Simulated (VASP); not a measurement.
# BeS in VASP: further runs

BeS is run at these levels: r2SCAN; tasks: single point.

All numbers are computed with VASP 6.6.1; they aren't measurements. Logs are shortened: lines on timing, memory, paths and dates and some standing lists are left out, and cuts for length are marked.

## Step 1: The cell of the first run

It takes space group F-43m (No. 216, cubic). Conventional cell: a = 4.868 Å, b = 4.868 Å, c = 4.868 Å, α = 90.00°, β = 90.00°, γ = 90.00°. Be (site symmetry -43m) has 4 S at 2.11 Å within 2.8 Å. S (site symmetry -43m) has 4 Be at 2.11 Å within 2.8 Å.

## Step 2: Single point, r2SCAN

Input file POSCAR:

```
BeS
1.0
    0.0000000000      2.4342241130      2.4342241130
    2.4342241130      0.0000000000      2.4342241130
    2.4342241130      2.4342241130      0.0000000000
Be S
1 1
Direct
    0.0000000000      0.0000000000      0.0000000000
    0.7500000000      0.7500000000      0.7500000000
```

Input file INCAR.step1:

```
PREC     = Accurate       # precision mode
ENCUT    = 520            # plane-wave cutoff, eV
ISMEAR   = 0              # smearing method
SIGMA    = 0.01           # smearing width, eV
LREAL    = False          # projectors in reciprocal space
LASPH    = True           # aspherical terms in the spheres
NELM     = 60             # most SCF steps
NBANDS   = 11             # bands
GGA      = PE             # functional
ALGO     = Normal         # electronic algorithm
EDIFF    = 1E-4           # SCF threshold, eV
LWAVE    = True           # write WAVECAR
LCHARG   = False          # write CHGCAR
```

Input file INCAR.step2:

```
PREC     = Accurate       # precision mode
ENCUT    = 520            # plane-wave cutoff, eV
EDIFF    = 1E-6           # SCF threshold, eV
ISMEAR   = 0              # smearing method
SIGMA    = 0.01           # smearing width, eV
LREAL    = False          # projectors in reciprocal space
LASPH    = True           # aspherical terms in the spheres
NELM     = 60             # most SCF steps
ALGO     = Normal         # electronic algorithm
ISIF     = 2              # what is computed and relaxed
LWAVE    = False          # write WAVECAR
LCHARG   = False          # write CHGCAR
METAGGA  = R2SCAN         # meta-GGA
LMIXTAU  = True         
NBANDS   = 11             # bands
ISTART   = 1
```

Input file KPOINTS:

```
regular mesh
0
Gamma
  8 8 8
```

Potentials or basis: VASP PAW PBE potentials, release 64 (Be, S).

Command:

```console
$ cat potpaw_PBE.64/Be/POTCAR potpaw_PBE.64/S/POTCAR > POTCAR
$ cp INCAR.step1 INCAR
$ mpirun -np 1 vasp_std > vasp.out
$ cp INCAR.step2 INCAR
$ mpirun -np 1 vasp_std > vasp.out
```

OUTCAR:

```text
PREC = Accurate
   ENCUT = 520
   EDIFF = 1E-6
   ISMEAR = 0
   LREAL = False
   LASPH = True
   NELM = 60
   ISIF = 2
   METAGGA = R2SCAN
   ISTART = 1

 ion  position               nearest neighbor table
   1  0.000  0.000  0.000-   2 2.11   2 2.11   2 2.11   2 2.11
   2  0.750  0.750  0.750-   1 2.11   1 2.11   1 2.11   1 2.11

  LATTYP: Found a face centered cubic cell.
 ALAT       =     4.8684482260

  Lattice vectors:

 A1 = (   0.0000000000,   2.4342241130,   2.4342241130)
 A2 = (   2.4342241130,   0.0000000000,   2.4342241130)
 A3 = (   2.4342241130,   2.4342241130,   0.0000000000)

Analysis of symmetry for initial positions (statically):
=====================================================================
 Subroutine PRICEL returns:
 Original cell was already a primitive cell.

 Routine SETGRP: Setting up the symmetry group for a
 face centered cubic supercell.

 Subroutine GETGRP returns: Found 24 space group operations
 (whereof 24 operations were pure point group operations)
 out of a pool of 48 trial point group operations.

The static configuration has the point symmetry T_d .

Analysis of symmetry for dynamics (positions and initial velocities):
=====================================================================
 Subroutine PRICEL returns:
 Original cell was already a primitive cell.

 Routine SETGRP: Setting up the symmetry group for a
 face centered cubic supercell.

 Subroutine GETGRP returns: Found 24 space group operations
 (whereof 24 operations were pure point group operations)
 out of a pool of 48 trial point group operations.

The dynamic configuration has the point symmetry T_d .

 Subroutine INISYM returns: Found 24 space group operations
 (whereof 24 operations are pure point group operations),
 and found     1 'primitive' translations

----------------------------------------------------------------------------------------

                                     Primitive cell

  volume of cell :      28.8477

  direct lattice vectors                    reciprocal lattice vectors
     0.000000000  2.434224113  2.434224113    -0.205404259  0.205404259  0.205404259
     2.434224113  0.000000000  2.434224113     0.205404259 -0.205404259  0.205404259
     2.434224113  2.434224113  0.000000000     0.205404259  0.205404259 -0.205404259

  length of vectors
     3.442512754  3.442512754  3.442512754     0.355770613  0.355770613  0.355770613

  position of ions in fractional coordinates (direct lattice)
     0.000000000  0.000000000  0.000000000
     0.750000000  0.750000000  0.750000000

  ion indices of the primitive-cell ions
   primitive index   ion index
                 1           1
                 2           2

----------------------------------------------------------------------------------------

 KPOINTS: regular mesh

Automatic generation of k-mesh.
 Grid dimensions read from file:
 generate k-points for:    8    8    8

 Generating k-lattice:

  Cartesian coordinates                     Fractional coordinates (reciprocal lattice)
    -0.025675532  0.025675532  0.025675532     0.125000000  0.000000000  0.000000000
     0.025675532 -0.025675532  0.025675532     0.000000000  0.125000000  0.000000000
     0.025675532  0.025675532 -0.025675532     0.000000000  0.000000000  0.125000000

  Length of vectors
     0.044471327  0.044471327  0.044471327

  Shift w.r.t. Gamma in fractional coordinates (k-lattice)
     0.000000000  0.000000000  0.000000000

 Subroutine IBZKPT returns following result:
 ===========================================

 Found     29 irreducible k-points:

 Following reciprocal coordinates:
            Coordinates               Weight
  0.000000  0.000000  0.000000      1.000000
  0.125000  0.000000  0.000000      8.000000
  0.250000  0.000000  0.000000      8.000000
  0.375000  0.000000  0.000000      8.000000
  0.500000  0.000000  0.000000      4.000000
  0.125000  0.125000  0.000000      6.000000
[... 16 lines left out ...]
  0.500000  0.250000  0.125000     48.000000
 -0.375000  0.250000  0.125000     24.000000
 [... further k-points ...]
   k-points           NKPTS =     29   k-points in BZ     NKDIM =     29   number of bands    NBANDS=     11
   number of dos      NEDOS =    301   number of ions     NIONS =      2
   total plane-waves  NPLWV =  21952
   dimension x,y,z NGX =    28 NGY =   28 NGZ =   28
   dimension x,y,z NGXF=    56 NGYF=   56 NGZF=   56
   ions per type =               1   1
   NGX,Y,Z   is equivalent  to a cutoff of  13.52, 13.52, 13.52 a.u.
   NGXF,Y,Z  is equivalent  to a cutoff of  27.04, 27.04, 27.04 a.u.
 SYSTEM =  unknown system
   PREC   = accura    normal or accurate (medium, high low for compatibility)
   ISTART =      1    job   : 0-new  1-cont  2-samecut
   ICHARG =      0    charge: 1-file 2-atom 10-const
   ISPIN  =      1    spin polarized calculation?
   LNONCOLLINEAR =      F non collinear calculations
   LSORBIT =      F    spin-orbit coupling
   LASPH  =      T    aspherical Exc in radial PAW
   ENCUT  =  520.0 eV  38.22 Ry    6.18 a.u.   6.40  6.40  6.40*2*pi/ulx,y,z
   NELM   =     60;   NELMIN=  2; NELMDL=  0     # of ELM steps
   EDIFF  = 0.1E-05   stopping-criterion for ELM
   LREAL  =      F    real-space projection
   EDIFFG = 0.1E-04   stopping-criterion for IOM
   NSW    =      0    number of steps for IOM
   IBRION =     -1    ionic relax: 0-MD 1-quasi-New 2-CG
   NFREE  =      0    steps in history (QN), initial steepest desc. (CG)
   ISIF   =      2    stress and relaxation
   ISYM   =      2    0-nonsym 1-usesym 2-fastsym
   POTIM  = 0.5000    time-step for ionic-motion
   TEBEG  =    0.0;   TEEND  =   0.0 temperature during run
   PSTRESS=    0.0 pullay stress
   NELECT =       8.0000    total number of electrons
   NUPDOWN=      -1.0000    fix difference up-down
   EMIN   =  10.00;   EMAX   =-10.00  energy-range for DOS
   EFERMI =   0.00;   METHOD = LEGACY
   ISMEAR =     0;   SIGMA  =   0.01  broadening in eV -4-tet -1-fermi 0-gaus
   EFERMI_NEDOS =   21; number of points for ismear=-14 and -15
   IALGO  =     38    algorithm
   IMIX   =      4    mixing-type and parameters
     AMIX     =   0.40;   BMIX     =  1.00
     AMIX_MAG =   1.60;   BMIX_MAG =  1.00
  volume/ion in A,a.u.               =      14.42        97.34
  Fermi-wavevector in a.u.,A,eV,Ry     =   1.067581  2.017436 15.506964  1.139730
  Thomas-Fermi vector in A             =   2.203202
   LORBIT       =      0    0 simple, 1 ext, 2 COOP (PROOUT), +10 PAW based schemes
   METAGGA = R2SCAN    functional components
   LHFCALC =     F    Hartree Fock is set to
   AEXX    =    0.0000 exact exchange contribution
   IVDW    =     0    specifies the selected vdW correction
   LEPSILON=     F    determine dielectric tensor
   LRPA    =     F    only Hartree local field effects (RPA)
 non-spin polarized calculation
 Gauss-broadening in eV      SIGMA  =   0.01
  energy-cutoff  :      520.00
  volume of cell :       28.85
 maximum number of plane-waves:       791
 NGX is ok and might be reduce to    28
   NGX = 13   NGY = 13   NGZ = 13

 number of electron       7.9999999 magnetization

 Free energy of the ion-electron system (eV)
  ---------------------------------------------------
  ext. energy  EPLUGINS =         0.00000000
  ---------------------------------------------------
  free energy    TOTEN  =       -14.78653129 eV

  energy without entropy =      -14.78653129  energy(sigma->0) =      -14.78653129

 E-fermi :   3.9894     XC(G=0): -10.1339

 val. band max:        3.8496427735   @ k =   0.0000   0.0000   0.0000
 cond. band min:       7.4478135161   @ k =   0.5000   0.5000   0.0000
 fundamental gap:      3.5981707426
 Fermi energy:         3.9893544438

 k-point     1 :       0.0000    0.0000    0.0000
  band No.  band energies     occupation
      1     -10.3682      2.00000
      2       3.8496      2.00000
      3       3.8496      2.00000
      4       3.8496      2.00000
      5      10.1135      0.00000
      6      10.1135      0.00000
      7      10.1135      0.00000
      8      10.4352      0.00000
      9      17.2516      0.00000
     10      17.2516      0.00000
     11      19.6623      0.00000

 k-point     2 :       0.1250    0.0000    0.0000
  band No.  band energies     occupation
      1     -10.1857      2.00000
      2       2.6511      2.00000
      3       3.6520      2.00000
      4       3.6520      2.00000
      5      10.0813      0.00000
      6      10.4793      0.00000
      7      10.4793      0.00000
      8      11.6826      0.00000
      9      16.5783      0.00000
     10      16.5783      0.00000
     11      19.5361      0.00000

 k-point     3 :       0.2500    0.0000    0.0000
  band No.  band energies     occupation
      1      -9.6841      2.00000
      2       0.5082      2.00000
      3       3.2529      2.00000
      4       3.2529      2.00000
      5      10.0118      0.00000
      6      11.0337      0.00000
      7      11.0337      0.00000
      8      13.8585      0.00000
      9      16.3612      0.00000
     10      16.3612      0.00000
     11      19.0431      0.00000

 k-point     4 :       0.3750    0.0000    0.0000
  band No.  band energies     occupation
      1      -9.0505      2.00000
      2      -1.2959      2.00000
      3       2.9273      2.00000
      4       2.9273      2.00000
      5       9.9397      0.00000
      6      11.0809      0.00000
      7      11.0809      0.00000
      8      15.4266      0.00000
      9      17.7932      0.00000
     10      17.7932      0.00000
     11      19.2144      0.00000

 k-point     5 :       0.5000    0.0000    0.0000
  band No.  band energies     occupation
      1      -8.7226      2.00000
      2      -2.0345      2.00000
      3       2.8077      2.00000
      4       2.8077      2.00000
      5       9.9089      0.00000
      6      10.9938      0.00000
      7      10.9938      0.00000
      8      15.8545      0.00000
      9      19.5267      0.00000
     10      19.5267      0.00000
     11      20.0414      0.00000
[... 211 lines left out ...]
 k-point    21 :       0.5000    0.5000    0.0000
  band No.  band energies     occupation
      1      -8.1621      2.00000
      2      -1.2797      2.00000
      3       1.1758      2.00000
      4       1.1758      2.00000
      5       7.4478      0.00000
      6       9.2441      0.00000
      7      17.6224      0.00000
      8      17.6224      0.00000
      9      20.4650      0.00000
     10      20.9431      0.00000
     11      21.6246      0.00000

 k-point    22 :       0.3750    0.2500    0.1250
  band No.  band energies     occupation
      1      -9.2745      2.00000
      2       0.2632      2.00000
      3       1.6892      2.00000
      4       2.7270      2.00000
      5       9.9594      0.00000
      6      11.7742      0.00000
      7      11.9409      0.00000
      8      13.1026      0.00000
      9      16.1890      0.00000
     10      19.0772      0.00000
     11      20.8390      0.00000

 k-point    23 :       0.5000    0.2500    0.1250
  band No.  band energies     occupation
      1      -8.7177      2.00000
      2      -0.9229      2.00000
      3       1.1384      2.00000
      4       2.2511      2.00000
      5      10.4142      0.00000
      6      11.2708      0.00000
      7      12.9649      0.00000
      8      13.8398      0.00000
      9      17.2574      0.00000
     10      19.2109      0.00000
     11      21.2642      0.00000

 k-point    24 :      -0.3750    0.2500    0.1250
  band No.  band energies     occupation
      1      -8.4396      2.00000
      2      -1.4886      2.00000
      3       1.0388      2.00000
      4       2.0028      2.00000
      5      10.4927      0.00000
      6      11.0379      0.00000
      7      13.6762      0.00000
      8      15.0522      0.00000
      9      16.1352      0.00000
     10      20.0385      0.00000
     11      20.7849      0.00000

 [... further k-points ...]
[... 5 lines left out ...]
  --------------------------------------------------------------------------------------
  -------------------------------------------------------------------------------------
  Total        0.0509081      0.0509081      0.0509081      0.0000000      0.0000000      0.0000000
  in kB        2.8273920      2.8273920      2.8273920      0.0000000      0.0000000      0.0000000
  external PRESSURE =       2.8273920 kB  Pullay stress =       0.0000000 kB

 VOLUME and BASIS-vectors are now :
 -----------------------------------------------------------------------------
  energy-cutoff  :      520.00
  volume of cell :       28.85
      direct lattice vectors                 reciprocal lattice vectors
     0.000000000  2.434224113  2.434224113    -0.205404259  0.205404259  0.205404259
     2.434224113  0.000000000  2.434224113     0.205404259 -0.205404259  0.205404259
     2.434224113  2.434224113  0.000000000     0.205404259  0.205404259 -0.205404259

 POSITION                                       TOTAL-FORCE (eV/Angst)
 -----------------------------------------------------------------------------------
      0.00000      0.00000      0.00000        -0.000000     -0.000000     -0.000000
      3.65134      3.65134      3.65134         0.000000      0.000000      0.000000
 -----------------------------------------------------------------------------------
    total drift:                               -0.000000     -0.000000     -0.000000

  FREE ENERGIE OF THE ION-ELECTRON SYSTEM (eV)
  ---------------------------------------------------
  free  energy   TOTEN  =       -14.7865312920 eV

  energy  without entropy=      -14.7865312920  energy(sigma->0) =      -14.78653129
```

It took 28 s on 1 thread of Intel Xeon Platinum 8488C (Sapphire Rapids), shared host; peak memory 0.15 GiB.

What came out:

```
Free energy            : -14.7865 eV
Pressure               : 0.3 GPa
Band gap on the k mesh : 3.60 eV, indirect (least direct gap 6.26 eV)
```

Caveat: the PAW data sets were made with another functional, which shifts forces and pressure a little. r2SCAN opens gaps a little over a GGA but as a rule still falls short of measured ones.

## Step 3: Single point, r2SCAN (atom 1 moved by [0.01, 0.01, 0.01] A)

Changes to POSCAR since step 2:

```diff
@@ -8,3 +8,3 @@
 Direct
-    0.0000000000      0.0000000000      0.0000000000
+    0.0020540426      0.0020540426      0.0020540426
     0.7500000000      0.7500000000      0.7500000000
```

Input file INCAR.step1:

```
PREC = Accurate
ENCUT = 520
ISMEAR = 0
SIGMA = 0.01
LREAL = F
LASPH = T
NELM = 60
NBANDS = 11
GGA = PE
ALGO = Normal
EDIFF = 1E-4
LWAVE = T
LCHARG = F
```

Input file INCAR.step2:

```
PREC = Accurate
ENCUT = 520
EDIFF = 1E-7
ISMEAR = 0
SIGMA = 0.01
LREAL = F
LASPH = T
NELM = 60
ALGO = Normal
ISIF = 2
LWAVE = F
LCHARG = F
METAGGA = R2SCAN
LMIXTAU = T
NBANDS = 11
ISTART = 1
```

KPOINTS is that of step 2.

Potentials or basis: VASP PAW PBE potentials, release 64 (Be, S).

Command:

```console
$ cat potpaw_PBE.64/Be/POTCAR potpaw_PBE.64/S/POTCAR > POTCAR
$ cp INCAR.step1 INCAR
$ mpirun -np 1 vasp_std > vasp.out
$ cp INCAR.step2 INCAR
$ mpirun -np 1 vasp_std > vasp.out
```

It took 57 s on 1 thread of Intel Xeon Platinum 8488C (Sapphire Rapids), shared host; peak memory 0.16 GiB.

The run converged. Its results:

```
Free energy            : -14.7854 eV
Pressure               : 0.3 GPa
Largest force          : 0.135 eV/Å
Band gap on the k mesh : 3.53 eV, indirect (least direct gap 6.17 eV)
```

Forces on the atoms (eV/Å):
```
Be  -0.078 -0.078 -0.078
S    0.078  0.078  0.078
```

Stress tensor (GPa, compression positive):
```
 0.30 -0.21 -0.21
-0.21  0.30 -0.21
-0.21 -0.21  0.30
```

Levels at points of the mesh, in eV from the valence-band top:
```csv
k point,band 1,band 2,band 3,band 4,band 5,band 6,band 7,band 8
"(0.00, 0.00, 0.00)",-14.29,-0.10,-0.10,0.00,6.17,6.21,6.21,6.52
"(0.50, 0.00, 0.00)",-12.64,-5.96,-1.15,-1.06,5.99,7.02,7.16,11.95
"(0.50, 0.50, 0.50)",-12.64,-5.93,-1.13,-1.13,5.99,7.04,7.04,11.90
"(0.50, 0.50, 0.00)",-12.08,-5.20,-2.76,-2.72,3.53,5.33,13.70,13.71
```

Caveat: the cell differs from its parent crystal (atom 1 moved by [0.01, 0.01, 0.01] A); the PAW data sets were made with another functional, which shifts forces and pressure a little.
